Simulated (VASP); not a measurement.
Runs of VASP 6.6.1 on Ru. The structure is that of space group Im-3m (No. 229), or close to it. The cells are those of the table. This isn't the form of Ru at room conditions, which is hcp.

```tsv
task	cell	k mesh	smearing	gap on the mesh (eV)	pressure (GPa)	relaxed volume (Å³/atom)
single point	a = 2.598 Å, angles 109.5°, 1 atom	16 × 16 × 16	gaussian 0.1 eV	none	0.9	-
single point	a = 2.604 Å, angles 109.5°, 1 atom	8 × 8 × 8	gaussian 0.1 eV	none	-2.1	-
relaxation of cell and atoms	relaxed from a = 2.604 Å, angles 109.5°, 1 atom	16 × 16 × 16	gaussian 0.1 eV	none	0.0	(a)
relaxation of cell and atoms	relaxed from a = 2.598 Å, angles 109.5°, 1 atom	16 × 16 × 16	fermi-dirac 0.15 eV	none	0.0	13.58
single point	a = 2.601 Å, angles 109.5°, 1 atom	16 × 16 × 16	fermi-dirac 0.15 eV	none	0.9	-
```

Alike in all rows: level LDA; potentials or basis VASP PAW LDA potentials, release 64 (Ru_pv); no spin polarisation; cutoff (eV) 500.

Task: Fill in the values left out.

Result: (a) 13.53.

Caveats: some runs use coarse meshes.

A k mesh can miss the band edges, and the runs leave out spin-orbit coupling on Ru.

A gap of «none» marks levels without a gap at the run's occupations.

Wall time of the runs: LDA single point (3 runs), 4.2 to 34 s each; LDA cell relaxation (2 runs), 50 to 51 s each. They ran on one MPI rank of various AMD EPYC and Intel Xeon processors. Launch command: `mpirun -np 1 vasp_std > vasp.out`. Each time covers all that its run computed. The hosts were shared with other jobs.
